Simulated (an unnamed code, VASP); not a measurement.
**Two plane-wave programs on BaTiO3**

The input INCAR:

```
ALGO = Normal
EDIFF = 1E-6
ENCUT = 1340
GGA = PE
GGA_COMPAT = F
ISIF = 2
ISMEAR = 0
LASPH = T
LCHARG = T
LELF = T
LREAL = F
LVHAR = T
LWAVE = F
NBANDS = 28
NELM = 120
PREC = Accurate
SIGMA = 0.02
```

KPOINTS

```
k-points
0
Gamma
  8 8 6
```

Contents of POSCAR:

```
BaTiO3
1.0
    3.8061045534      0.0000000000      0.0000000000
    0.0000000000      3.8061045534      0.0000000000
    0.0000000000      0.0000000000      4.8708145618
Ba Ti O
1 1 3
Direct
    0.5000000000      0.5000000000      0.6448347112
    0.0000000000      0.0000000000      0.1331971228
    0.0000000000      0.5000000000      0.0411063091
    0.5000000000      0.0000000000      0.0411063091
    0.0000000000      0.0000000000      0.4997525376
```

Input for the unnamed code:

```yaml
crystal:
  lattice:
    - [3.8061045534, 0.0, 0.0]
    - [0.0, 3.8061045534, 0.0]
    - [0.0, 0.0, 4.8708145618]
  atoms:
    - { symbol: Ba, position: [0.5, 0.5, 0.6448347112] }
    - { symbol: Ti, position: [0.0, 0.0, 0.1331971228] }
    - { symbol: O, position: [0.0, 0.5, 0.0411063091] }
    - { symbol: O, position: [0.5, 0.0, 0.0411063091] }
    - { symbol: O, position: [0.0, 0.0, 0.4997525376] }
basis:
  ecutwfc: 420
kpoints:
  mp_grid: { grid: [8, 8, 6] }
  band_path: { path: [VBM, CBM], npoints: 2 }
hamiltonian:
  xc: pbe
scf:
  occupations: { method: gaussian, width: 0.02 }
output:
  forces: true
  stress: true
  eigenvalues: true
checkpoint:
  read: start.run
  write: ck
  compress: false
  write_wavefunctions: false
  write_every: 100000
```

Alike in both runs: task single point; functional PBE; k mesh 8 × 8 × 6; occupations gaussian, width 0.02 eV; no spin polarisation.

|  | VASP | unnamed code |
| --- | --- | --- |
| version | VASP 6.6.1 | unnamed code |
| potentials or method | VASP PAW PBE potentials, release 64 (Ba_sv, Ti_sv, O_h) | scalar-relativistic, plane waves, PAW |
| plane-wave cutoff (eV) | 1340 | 420 |
| valence electrons in the cell | 40 | 40 |

```tsv
	VASP	unnamed code	unnamed code less VASP
gap on the k mesh at the Fermi level (eV)	1.91	1.95	+0.038
least direct gap on the mesh (eV)	2.67	2.67	+0.002
pressure (GPa)	4.9	3.5	-1.37
traceless stress, the component that is largest in VASP (GPa)	-3.54	-3.51	+0.031
rms of the force components (eV/Å)	0.049	0.000	-0.0491
```

Atom by atom the forces differ by 0.049 eV/Å (rms over components).

Neither program's run includes spin-orbit coupling.

Cost of the runs:

- unnamed code: 21 s of wall time on 1 thread of an Intel Xeon Platinum 8488C (Sapphire Rapids), started by `dft run input.yaml --threads 1 --pin off --max-ram 2560MiB --backend cpu --events-out ev --progress --plain --runs-dir out`.

Each run was timed once on a host shared with other jobs, which can slow it. A time includes anything else that the run computed. The unnamed code was a development build.
